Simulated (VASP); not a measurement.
# NaI (Imma) in VASP: a series of runs

Runs on NaI. Level: PBE+D3(BJ). Tasks: single point.

Everything below comes from runs of VASP 6.6.1. Logs are shortened: lines on timing, memory, paths and dates and some standing lists are left out, and cuts for length are marked.

## (1) The cell of the first run

It takes space group Imma (No. 74, orthorhombic). The conventional cell has a = 4.340 Å, b = 4.429 Å, c = 16.728 Å, α = 90.00°, β = 90.00°, γ = 90.00°. Within 4.1 Å of Na (site symmetry mm2) lie 4 I at 3.10 Å. I (site symmetry mm2) has 4 Na at 3.10 Å within 4.1 Å.

## (2) Single point, PBE+D3(BJ) (strain -0.0200 x Voigt [0, 1, 0, 0, 0, 0])

INCAR reads:

```
SYSTEM = NaI
  ALGO = Normal
  EDIFF = 1E-6
  ENCUT = 520
  GGA = PE
  ISIF = 2
  ISMEAR = 0
  IVDW = 12
  LASPH = .TRUE.
  LCHARG = .TRUE.
  LELF = .TRUE.
  LREAL = .FALSE.
  LVHAR = .TRUE.
  LWAVE = .FALSE.
  NBANDS = 22
  NELM = 60
  PREC = Accurate
  SIGMA = 0.05
```

KPOINTS reads:

```
k-points
0
G
  8 8 8
  0 0 0
```

POSCAR reads:

```
NaI
1.0
   -2.2145135000      2.1702232300      8.3637720000
    2.2145135000     -2.1702232300      8.3637720000
    2.2145135000      2.1702232300     -8.3637720000
Na I
2 2
Direct
    0.2500000000      0.7500000000      0.5000000000
    0.5000000000      0.5000000000      0.0000000000
    0.7500000000      0.2500000000      0.5000000000
    0.0000000000      0.0000000000      0.0000000000
```

Potentials or basis: VASP PAW PBE potentials, release 64 (Na_pv, I).

Launch:

```sh
$ cat potpaw_PBE.64/Na_pv/POTCAR potpaw_PBE.64/I/POTCAR > POTCAR
$ mpirun -np 1 vasp_std > vasp.out
```

OUTCAR:

```text
SYSTEM = NaI
   EDIFF = 1E-6
   ENCUT = 520
   GGA = PE
   ISIF = 2
   ISMEAR = 0
   IVDW = 12
   LASPH = .TRUE.
   LREAL = .FALSE.
   NELM = 60
   PREC = Accurate
 IVDW          = 12

 ion  position               nearest neighbor table
   1  0.250  0.750  0.500-   3 3.10   3 3.10   3 3.10   3 3.10
   2  0.500  0.500  0.000-   4 3.10   4 3.10   4 3.10   4 3.10
   3  0.750  0.250  0.500-   1 3.10   1 3.10   1 3.10   1 3.10
   4  0.000  0.000  0.000-   2 3.10   2 3.10   2 3.10   2 3.10

  LATTYP: Found a body centered orthorhombic cell.
 ALAT       =     4.3404464600
 B/A-ratio  =     1.0204081633
 C/A-ratio  =     3.8538763591

  Lattice vectors:

 A1 = (  -2.2145135000,  -2.1702232300,   8.3637720000)
 A2 = (   2.2145135000,   2.1702232300,   8.3637720000)
 A3 = (  -2.2145135000,   2.1702232300,  -8.3637720000)

Analysis of symmetry for initial positions (statically):
=====================================================================
 Subroutine PRICEL returns:
 Original cell was already a primitive cell.

 Routine SETGRP: Setting up the symmetry group for a
 body centered orthorhombic supercell.

 Subroutine GETGRP returns: Found  8 space group operations
 (whereof  4 operations were pure point group operations)
 out of a pool of  8 trial point group operations.

The static configuration has the point symmetry C_2v.
 The point group associated with its full space group is D_2h.

Analysis of symmetry for dynamics (positions and initial velocities):
=====================================================================
 Subroutine PRICEL returns:
 Original cell was already a primitive cell.

 Routine SETGRP: Setting up the symmetry group for a
 body centered orthorhombic supercell.

 Subroutine GETGRP returns: Found  8 space group operations
 (whereof  4 operations were pure point group operations)
 out of a pool of  8 trial point group operations.

The dynamic configuration has the point symmetry C_2v.
 The point group associated with its full space group is D_2h.

 Subroutine INISYM returns: Found  8 space group operations
 (whereof  4 operations are pure point group operations),
 and found     1 'primitive' translations

----------------------------------------------------------------------------------------

                                     Primitive cell

  volume of cell :     160.7848

  direct lattice vectors                    reciprocal lattice vectors
    -2.214513500  2.170223230  8.363772000     0.000000000  0.230391046  0.059781639
     2.214513500 -2.170223230  8.363772000     0.225783225  0.000000000  0.059781639
     2.214513500  2.170223230 -8.363772000     0.225783225  0.230391046  0.000000000

  length of vectors
     8.920012387  8.920012387  8.920012387     0.238020752  0.233563501  0.322580376

  position of ions in fractional coordinates (direct lattice)
     0.250000000  0.750000000  0.500000000
     0.500000000  0.500000000  0.000000000
     0.750000000  0.250000000  0.500000000
     0.000000000  0.000000000  0.000000000

  ion indices of the primitive-cell ions
   primitive index   ion index
                 1           1
                 2           2
                 3           3
                 4           4

----------------------------------------------------------------------------------------

 KPOINTS: k-points

Automatic generation of k-mesh.
 Grid dimensions read from file:
 generate k-points for:    8    8    8

 Generating k-lattice:

  Cartesian coordinates                     Fractional coordinates (reciprocal lattice)
     0.000000000  0.028798881  0.007472705     0.125000000  0.000000000 -0.000000000
     0.028222903  0.000000000  0.007472705     0.000000000  0.125000000 -0.000000000
     0.028222903  0.028798881  0.000000000     0.000000000 -0.000000000  0.125000000

  Length of vectors
     0.029752594  0.029195438  0.040322547

  Shift w.r.t. Gamma in fractional coordinates (k-lattice)
     0.000000000  0.000000000  0.000000000

 Subroutine IBZKPT returns following result:
 ===========================================

 Found     95 irreducible k-points:

 Following reciprocal coordinates:
            Coordinates               Weight
  0.000000  0.000000  0.000000      1.000000
  0.125000  0.000000  0.000000      4.000000
  0.250000  0.000000  0.000000      4.000000
  0.375000 -0.000000  0.000000      4.000000
  0.500000  0.000000  0.000000      2.000000
  0.000000  0.125000  0.000000      4.000000
[... 16 lines left out ...]
  0.125000  0.375000  0.000000      8.000000
  0.250000  0.375000 -0.000000      8.000000
 [... further k-points ...]
   k-points           NKPTS =     95   k-points in BZ     NKDIM =     95   number of bands    NBANDS=     22
   number of dos      NEDOS =    301   number of ions     NIONS =      4
   total plane-waves  NPLWV = 343000
   dimension x,y,z NGX =    70 NGY =   70 NGZ =   70
   dimension x,y,z NGXF=   140 NGYF=  140 NGZF=  140
   ions per type =               2   2
   NGX,Y,Z   is equivalent  to a cutoff of  13.05, 13.05, 13.05 a.u.
   NGXF,Y,Z  is equivalent  to a cutoff of  26.09, 26.09, 26.09 a.u.
 SYSTEM =  NaI
   PREC   = accura    normal or accurate (medium, high low for compatibility)
   ISTART =      0    job   : 0-new  1-cont  2-samecut
   ICHARG =      2    charge: 1-file 2-atom 10-const
   ISPIN  =      1    spin polarized calculation?
   LNONCOLLINEAR =      F non collinear calculations
   LSORBIT =      F    spin-orbit coupling
   LASPH  =      T    aspherical Exc in radial PAW
   ENCUT  =  520.0 eV  38.22 Ry    6.18 a.u.  16.59 16.59 16.59*2*pi/ulx,y,z
   NELM   =     60;   NELMIN=  2; NELMDL= -5     # of ELM steps
   EDIFF  = 0.1E-05   stopping-criterion for ELM
   LREAL  =      F    real-space projection
   EDIFFG = 0.1E-04   stopping-criterion for IOM
   NSW    =      0    number of steps for IOM
   IBRION =     -1    ionic relax: 0-MD 1-quasi-New 2-CG
   NFREE  =      0    steps in history (QN), initial steepest desc. (CG)
   ISIF   =      2    stress and relaxation
   ISYM   =      2    0-nonsym 1-usesym 2-fastsym
   POTIM  = 0.5000    time-step for ionic-motion
   TEBEG  =    0.0;   TEEND  =   0.0 temperature during run
   PSTRESS=    0.0 pullay stress
   NELECT =      28.0000    total number of electrons
   NUPDOWN=      -1.0000    fix difference up-down
   EMIN   =  10.00;   EMAX   =-10.00  energy-range for DOS
   EFERMI =   0.00;   METHOD = LEGACY
   ISMEAR =     0;   SIGMA  =   0.05  broadening in eV -4-tet -1-fermi 0-gaus
   EFERMI_NEDOS =   21; number of points for ismear=-14 and -15
   IALGO  =     38    algorithm
   IMIX   =      4    mixing-type and parameters
     AMIX     =   0.40;   BMIX     =  1.00
     AMIX_MAG =   1.60;   BMIX_MAG =  1.00
  volume/ion in A,a.u.               =      40.20       271.26
  Fermi-wavevector in a.u.,A,eV,Ry     =   0.914210  1.727606 11.371471  0.835780
  Thomas-Fermi vector in A             =   2.038810
   LORBIT       =      0    0 simple, 1 ext, 2 COOP (PROOUT), +10 PAW based schemes
   GGA     = PE    functional components
   LHFCALC =     F    Hartree Fock is set to
   AEXX    =    0.0000 exact exchange contribution
   IVDW    =    12    specifies the selected vdW correction
   LEPSILON=     F    determine dielectric tensor
   LRPA    =     F    only Hartree local field effects (RPA)
 non-spin polarized calculation
 Gauss-broadening in eV      SIGMA  =   0.05
  energy-cutoff  :      520.00
  volume of cell :      160.78
 maximum number of plane-waves:      4356
 NGX is ok and might be reduce to    70

 number of electron      28.0000001 magnetization

 Free energy of the ion-electron system (eV)
  ---------------------------------------------------
  ext. energy  EPLUGINS =         0.00000000
  ---------------------------------------------------
  free energy    TOTEN  =       -10.29323631 eV

  energy without entropy =      -10.29323631  energy(sigma->0) =      -10.29323631

 E-fermi :   0.2172     XC(G=0):  -6.9089

 val. band max:       -0.0630516612   @ k =  -0.2500   0.2500   0.0000
 cond. band min:       3.0941014775   @ k =   0.0000   0.0000   0.0000
 fundamental gap:      3.1571531387
 Fermi energy:         0.2171534080

 k-point     1 :       0.0000    0.0000    0.0000
  band No.  band energies     occupation
      1     -22.8809      2.00000
      2     -22.8793      2.00000
      3     -22.8282      2.00000
      4     -22.8281      2.00000
      5     -22.8257      2.00000
      6     -22.8256      2.00000
[... 14 lines left out ...]
     21       9.3144      0.00000
     22       9.3433      0.00000

 k-point     2 :       0.1250    0.0000    0.0000
  band No.  band energies     occupation
      1     -22.8808      2.00000
      2     -22.8793      2.00000
      3     -22.8290      2.00000
      4     -22.8289      2.00000
      5     -22.8255      2.00000
      6     -22.8254      2.00000
[... 14 lines left out ...]
     21       8.5459      0.00000
     22       9.1034      0.00000

 k-point     3 :       0.2500    0.0000    0.0000
  band No.  band energies     occupation
      1     -22.8806      2.00000
      2     -22.8794      2.00000
      3     -22.8310      2.00000
      4     -22.8309      2.00000
      5     -22.8252      2.00000
      6     -22.8251      2.00000
[... 14 lines left out ...]
     21       8.2922      0.00000
     22       8.5811      0.00000
[... 476 lines left out ...]
 k-point    23 :       0.1250    0.3750    0.0000
  band No.  band energies     occupation
      1     -22.8803      2.00000
      2     -22.8795      2.00000
      3     -22.8295      2.00000
      4     -22.8294      2.00000
      5     -22.8282      2.00000
      6     -22.8281      2.00000
[... 14 lines left out ...]
     21       8.2239      0.00000
     22       8.6175      0.00000

 k-point    24 :       0.2500    0.3750   -0.0000
  band No.  band energies     occupation
      1     -22.8800      2.00000
      2     -22.8795      2.00000
      3     -22.8300      2.00000
      4     -22.8299      2.00000
      5     -22.8290      2.00000
      6     -22.8288      2.00000
[... 14 lines left out ...]
     21       8.1682      0.00000
     22       8.4192      0.00000

 [... further k-points ...]

------------------------ aborting loop because EDIFF is reached ----------------------------------------

 Edisp (eV)   -0.82437

 E8    (eV) :    -0.3784

  FORCE on cell =-STRESS in cart. coord.  units (eV):
  Direction    XX          YY          ZZ          XY          YZ          ZX
  --------------------------------------------------------------------------------------
  -------------------------------------------------------------------------------------
  Total      -0.45713    -0.01794    -0.90693     0.00000     0.00000     0.00000
  in kB      -4.55518    -0.17880    -9.03732     0.00000     0.00000     0.00000
  external pressure =       -4.59 kB  Pullay stress =        0.00 kB

 VOLUME and BASIS-vectors are now :
 -----------------------------------------------------------------------------
  energy-cutoff  :      520.00
  volume of cell :      160.78
      direct lattice vectors                 reciprocal lattice vectors
    -2.214513500  2.170223230  8.363772000     0.000000000  0.230391046  0.059781639
     2.214513500 -2.170223230  8.363772000     0.225783225  0.000000000  0.059781639
     2.214513500  2.170223230 -8.363772000     0.225783225  0.230391046  0.000000000

 POSITION                                       TOTAL-FORCE (eV/Angst)
 -----------------------------------------------------------------------------------
      2.21451     -0.00000      4.18189         0.000000     -0.000000      0.010334
      0.00000      0.00000      8.36377        -0.000000     -0.000000     -0.010334
      0.00000      2.17022      4.18189        -0.000000      0.000000      0.004155
      0.00000      0.00000      0.00000         0.000000     -0.000000     -0.004155
 -----------------------------------------------------------------------------------
    total drift:                                0.000000     -0.000000      0.000000

  FREE ENERGIE OF THE ION-ELECTRON SYSTEM (eV)
  ---------------------------------------------------
  free  energy   TOTEN  =       -11.1176066070 eV

  energy  without entropy=      -11.1176066070  energy(sigma->0) =      -11.11760661
```

Run time: 18 min. Hardware: 1 thread of AMD EPYC 7R13 (Zen 3), shared host; peak memory 0.77 GiB.

What came out:

```
Free energy                : -11.1176 eV
Pressure                   : -0.5 GPa
Largest force              : 0.010 eV/Å
Band gap on the k mesh     : 3.16 eV (least direct gap 3.21 eV)
Dispersion energy per atom : -0.206 eV
```

Forces on the atoms (eV/Å):
```
Na   0.000  0.000  0.010
Na   0.000  0.000 -0.010
I    0.000  0.000  0.004
I    0.000  0.000 -0.004
```

Caveat: the cell differs from its parent crystal (strain -0.0200 x Voigt [0, 1, 0, 0, 0, 0]); spin-orbit coupling is left out, which moves the levels of the heavy elements. A k mesh can miss the band edges.

## (3) Single point, PBE+D3(BJ) (strain -0.0100 x Voigt [0, 1, 0, 0, 0, 0])

INCAR reads:

```
SYSTEM = NaI
  PREC = Accurate
  ENCUT = 520
  EDIFF = 1E-6
  ISMEAR = 0
  SIGMA = 0.05
  LREAL = .FALSE.
  LASPH = .TRUE.
  NELM = 80
  ALGO = Normal
  ISIF = 2
  LWAVE = .FALSE.
  LCHARG = .FALSE.
  GGA = PE
  IVDW = 12
  NBANDS = 22
```

KPOINTS reads:

```
regular mesh
0
G
  8 8 8
  0 0 0
```

POSCAR reads:

```
NaI
1.0
   -2.2145135000      2.1923683650      8.3637720000
    2.2145135000     -2.1923683650      8.3637720000
    2.2145135000      2.1923683650     -8.3637720000
Na I
2 2
Direct
    0.2500000000      0.7500000000      0.5000000000
    0.5000000000      0.5000000000      0.0000000000
    0.7500000000      0.2500000000      0.5000000000
    0.0000000000      0.0000000000      0.0000000000
```

Potentials or basis: VASP PAW PBE potentials, release 64 (Na_pv, I).

Launch:

```sh
$ cat potpaw_PBE.64/Na_pv/POTCAR potpaw_PBE.64/I/POTCAR > POTCAR
$ mpirun -np 1 vasp_std > vasp.out
```

Run time: 17 min. Hardware: 1 thread of AMD EPYC 7R13 (Zen 3), shared host; peak memory 0.77 GiB.

The run converged. Its results:

```yaml
Free_energy: -11.1155 eV
Pressure: -0.6 GPa
Largest_force: 0.005 eV/Å
Band_gap_on_the_k_mesh: 3.12 eV (least direct gap 3.17 eV)
Dispersion_energy_per_atom: -0.204 eV
```

Forces in eV/Å, atoms in the order of the input:
```
Na   0.000  0.000  0.005
Na   0.000  0.000 -0.005
I    0.000  0.000  0.002
I    0.000  0.000 -0.002
```

Stress tensor (GPa, compression positive):
```
-0.62  0.00  0.00
 0.00 -0.40  0.00
 0.00  0.00 -0.90
```

Levels at points of the mesh, in eV from the valence-band top:
| k point | band 10 | band 11 | band 12 | band 13 | band 14 | band 15 | band 16 | band 17 | band 18 | band 19 |
| --- | --- | --- | --- | --- | --- | --- | --- | --- | --- | --- |
| (0.00, 0.00, 0.00) | -0.36 | -0.34 | -0.30 | -0.28 | -0.05 | 3.12 | 4.76 | 6.03 | 6.33 | 7.16 |
| (0.50, 0.00, 0.00) | -1.89 | -0.81 | -0.26 | -0.22 | -0.16 | 4.76 | 5.32 | 5.98 | 6.88 | 6.95 |
| (0.00, 0.50, 0.00) | -1.89 | -0.83 | -0.23 | -0.21 | -0.11 | 4.73 | 5.34 | 6.03 | 6.91 | 6.95 |
| (0.50, 0.50, 0.00) | -1.59 | -1.54 | -1.54 | -0.25 | -0.25 | 4.29 | 4.29 | 6.38 | 6.38 | 6.90 |
| (0.50, 0.50, 0.50) | -0.89 | -0.46 | -0.39 | -0.25 | -0.18 | 4.04 | 4.07 | 6.29 | 6.30 | 7.05 |

Caveat: the cell differs from its parent crystal (strain -0.0100 x Voigt [0, 1, 0, 0, 0, 0]); spin-orbit coupling is left out, which moves the levels of the heavy elements.

## (4) Single point, PBE+D3(BJ) (strain +0.0050 x Voigt [0, 1, 0, 0, 0, 0])

INCAR reads:

```
SYSTEM = NaI
PREC = Accurate
ENCUT = 520
EDIFF = 1E-6
ISMEAR = 0
SIGMA = 0.05
LREAL = .False.
LASPH = .True.
NELM = 60
ALGO = Normal
ISIF = 2
LWAVE = .False.
LCHARG = .False.
GGA = PE
IVDW = 12
NBANDS = 22
```

KPOINTS reads:

```
regular mesh
0
Gamma
  8 8 8
  0 0 0
```

POSCAR reads:

```
NaI
1.0
   -2.2145135000      2.2255860675      8.3637720000
    2.2145135000     -2.2255860675      8.3637720000
    2.2145135000      2.2255860675     -8.3637720000
Na I
2 2
Direct
    0.2500000000      0.7500000000      0.5000000000
    0.5000000000      0.5000000000      0.0000000000
    0.7500000000      0.2500000000      0.5000000000
    0.0000000000      0.0000000000      0.0000000000
```

Potentials or basis: VASP PAW PBE potentials, release 64 (Na_pv, I).

Launch:

```sh
$ cat potpaw_PBE.64/Na_pv/POTCAR potpaw_PBE.64/I/POTCAR > POTCAR
$ mpirun -np 1 vasp_std > vasp.out
```

OUTCAR:

```text
SYSTEM = NaI
   PREC = Accurate
   ENCUT = 520
   EDIFF = 1E-6
   ISMEAR = 0
   LREAL = .False.
   LASPH = .True.
   NELM = 60
   ISIF = 2
   GGA = PE
   IVDW = 12
 IVDW          = 12

 ion  position               nearest neighbor table
   1  0.250  0.750  0.500-   3 3.14   3 3.14   3 3.14   3 3.14
   2  0.500  0.500  0.000-   4 3.14   4 3.14   4 3.14   4 3.14
   3  0.750  0.250  0.500-   1 3.14   1 3.14   1 3.14   1 3.14
   4  0.000  0.000  0.000-   2 3.14   2 3.14   2 3.14   2 3.14

  LATTYP: Found a body centered orthorhombic cell.
[... 807 lines left out ...]
  Direction    XX          YY          ZZ          XY          YZ          ZX
  --------------------------------------------------------------------------------------
  -------------------------------------------------------------------------------------
  Total      -0.85071    -0.95853    -0.90910     0.00000     0.00000     0.00000
  in kB      -8.26619    -9.31393    -8.83361     0.00000     0.00000     0.00000
  external pressure =       -8.80 kB  Pullay stress =        0.00 kB

 VOLUME and BASIS-vectors are now :
 -----------------------------------------------------------------------------
  energy-cutoff  :      520.00
  volume of cell :      164.89
      direct lattice vectors                 reciprocal lattice vectors
    -2.214513500  2.225586068  8.363772000     0.000000000  0.224659925  0.059781639
     2.214513500 -2.225586068  8.363772000     0.225783225  0.000000000  0.059781639
     2.214513500  2.225586068 -8.363772000     0.225783225  0.224659925  0.000000000

 POSITION                                       TOTAL-FORCE (eV/Angst)
 -----------------------------------------------------------------------------------
      2.21451      0.00000      4.18189        -0.000000     -0.000000     -0.002647
      0.00000      0.00000      8.36377         0.000000      0.000000      0.002647
      0.00000      2.22559      4.18189         0.000000      0.000000     -0.000897
      0.00000      0.00000      0.00000         0.000000     -0.000000      0.000897
 -----------------------------------------------------------------------------------
    total drift:                                0.000000     -0.000000      0.000000

  FREE ENERGIE OF THE ION-ELECTRON SYSTEM (eV)
  ---------------------------------------------------
  free  energy   TOTEN  =       -11.1052496542 eV

  energy  without entropy=      -11.1052496542  energy(sigma->0) =      -11.10524965
```

It took 15 min on 1 thread of AMD EPYC 7R13 (Zen 3), shared host; peak memory 0.77 GiB.

Results:

```yaml
Free_energy: -11.1052 eV
Pressure: -0.9 GPa
Band_gap_on_the_k_mesh: 3.06 eV (least direct gap 3.11 eV)
Dispersion_energy_per_atom: -0.201 eV
```

Forces in eV/Å, atoms in the order of the input:
```
Na   0.000  0.000 -0.003
Na   0.000  0.000  0.003
I    0.000  0.000 -0.001
I    0.000  0.000  0.001
```

Caveat: the cell differs from its parent crystal (strain +0.0050 x Voigt [0, 1, 0, 0, 0, 0]); spin-orbit coupling is left out, which moves the levels of the heavy elements.

## (5) The runs side by side

| cell | gap on the mesh (eV) | pressure (GPa) | largest force (eV/Å) |
| --- | --- | --- | --- |
| a = 8.920 Å, angles 151.3, 151.8, 40.7°, 4 atoms | 3.16 | -0.5 | 0.01 |
| a = 8.925 Å, angles 151.3, 151.6, 40.9°, 4 atoms | 3.12 | -0.6 | 0.01 |
| a = 8.934 Å, angles 151.3, 151.1, 41.2°, 4 atoms | 3.06 | -0.9 | - |

Alike in all rows: task single point; level PBE+D3(BJ); potentials or basis VASP PAW PBE potentials, release 64 (Na_pv, I); no spin polarisation; k mesh 8 × 8 × 8; cutoff (eV) 520; smearing gaussian 0.05 eV.

Caveats: spin-orbit coupling is left out, which moves the levels of the heavy elements.

Total energies depend on the potentials used, so only differences within one code and one set of settings carry meaning.
